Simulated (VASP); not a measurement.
Set up this calculation in VASP 6.6.1, as the native input.

| Property | Result |
| --- | --- |
| Task | single point |
| Functional | PBE |
| Dispersion | D3(BJ) |
| Potentials or basis | VASP PAW PBE potentials, release 64 (Si, O) |
| Cutoff | 520 eV |
| k mesh | 7 × 7 × 1 |
| Occupations | gaussian, width 0.05 eV |
| Spin | collinear spin, ferromagnetic start |
| Starting moments | [0.0, 0.0, 0.0, 0.0, 2.0] μB |
| Dipole correction | yes |
| Further INCAR settings | ALGO = Normal; EDIFF = 1e-06; NBANDS = 23; NELMDL = -8 |

The structure of Si4O lies in POSCAR:

```
Si4O
1.0
    3.8333442603      0.0000000000      0.0000000000
    0.0000000000      3.8333442603      0.0000000000
    0.0000000000      0.0000000000     21.2034818054
Si O
4 1
Direct
    0.0000000000      0.5000000000      0.1886482624
    0.0000000000      0.0000000000      0.2525666261
    0.5000000000      0.0000000000      0.3191936744
    0.5000000000      0.5000000000      0.3821769405
    0.7500000000      0.5000000000      0.5142307242
```

These files were run (other wordings do the same):

INCAR

```
ALGO     = Normal         # electronic algorithm
DIPOL    = 0.5 0.5 0.331
EDIFF    = 1E-6           # SCF threshold, eV
ENCUT    = 520            # plane-wave cutoff, eV
GGA      = PE             # functional
GGA_COMPAT= F            
IDIPOL   = 3            
ISIF     = 2              # what is computed and relaxed
ISMEAR   = 0              # smearing method
ISPIN    = 2              # spin polarisation
IVDW     = 12             # dispersion correction
LASPH    = T              # aspherical terms in the spheres
LCHARG   = F              # write CHGCAR
LDIPOL   = T            
LORBIT   = 11             # projections on sites
LREAL    = F              # projectors in reciprocal space
LWAVE    = F              # write WAVECAR
MAGMOM   = 0 0 0 0 2      # initial moments
NBANDS   = 23             # bands
NELM     = 200            # most SCF steps
NELMDL   = -8           
PREC     = Accurate       # precision mode
SIGMA    = 0.05           # smearing width, eV
```

KPOINTS

```
k-points
0
Gamma
  7 7 1
```

Potentials or basis: VASP PAW PBE potentials, release 64 (Si, O).

Command:

```console
$ cat potpaw_PBE.64/Si/POTCAR potpaw_PBE.64/O/POTCAR > POTCAR
$ mpirun -np 1 vasp_std > vasp.out
```

It gave:

```yaml
Largest_force: 1.119 eV/Å
Net_moment: 1.73 μB per cell
Site_moments: Si -0.02, -0.00, +0.01, +0.03; O +1.39 μB
Valence_electrons_inside_the_program's_atomic_spheres: Si 1.59, 1.67, 1.55 (each value once); O 4.57
Dispersion_energy_per_atom: -0.196 eV
```

Wall time 11 min on 1 thread of Oxide Virtual Turin-like Processor, with other jobs on the host, peak memory 0.56 GiB.
